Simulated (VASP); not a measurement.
Ca2Sc:

```
CELL_PARAMETERS angstrom
3.86733 0.00000 0.00000
-1.93366 3.34921 0.00000
0.00000 0.00000 4.48178
ATOMIC_POSITIONS crystal
Ca 0.33333 0.66667 0.50000
Ca 0.66667 0.33333 0.50000
Sc 0.00000 0.00000 0.00000
```

The cell was generated, and may not be a known phase.

| Quantity | Value |
| --- | --- |
| Program | VASP 6.6.1 |
| Task | relaxation of cell and atoms |
| Functional | PBE |
| Potentials or basis | VASP PAW PBE potentials, release 64 (Ca_sv, Sc_sv) |
| Cutoff | 500 eV |
| k mesh | 6 × 6 × 4 |
| Occupations | gaussian, width 0.1 eV |
| Spin | no spin polarisation |

At the start: pressure 32.7 GPa; volume 19.35 Å³/atom.

Question: Where does the relaxation end?

Answer: Over 12 steps the energy falls by 2028.1 meV/atom and the volume is 33.73 Å³/atom (+74.3 %); space group P6/mmm (No. 191, to 0.1 Å) before and after.

The path:
| step | energy change (eV) | largest force (eV/Å) | pressure (GPa) | volume (Å³) |
| --- | --- | --- | --- | --- |
| 1 | 0.0000 | 0.0000 | 32.65 | 58.05 |
| 2 | -3.9275 | 0.0000 | 3.06 | 97.38 |
| 3 | -4.2377 | 0.0000 | -0.31 | 113.43 |
| 4 | -4.0296 | 0.0000 | -3.46 | 150.35 |
| 5 | -4.2722 | 0.0000 | -1.68 | 125.12 |
| 6 | -5.0381 | 0.0000 | -2.37 | 122.76 |
| 7 | -5.3043 | 0.0000 | -2.17 | 102.96 |
| 8 | -5.7894 | 0.0000 | -2.98 | 117.61 |
| 9 | -5.9758 | 0.0000 | -2.78 | 112.02 |
| 10 | -5.9706 | 0.0000 | -2.84 | 113.59 |
| 11 | -6.0730 | 0.0000 | 1.02 | 97.57 |
| 12 | -6.0843 | 0.0000 | 0.00 | 101.18 |

Final structure:
```
Ca Sc
1.0
     5.78359    0.00000    0.00000
    -2.89180    5.00874    0.00000
     0.00000    0.00000    3.49287
Ca Sc
2 1
Direct
  0.33333 0.66667 0.50000
  0.66667 0.33333 0.50000
  0.00000 0.00000 0.00000
```

Caveat: the volume moved by over 15 % at a fixed basis, so the end points are rough.

Time and hardware: the PBE cell relaxation behind this (3 atoms in its input) took 6.1 min of wall time on one MPI rank of Intel Xeon (Emerald Rapids). Command: `mpirun -np 1 vasp_std > vasp.out`. The host was shared with other jobs.
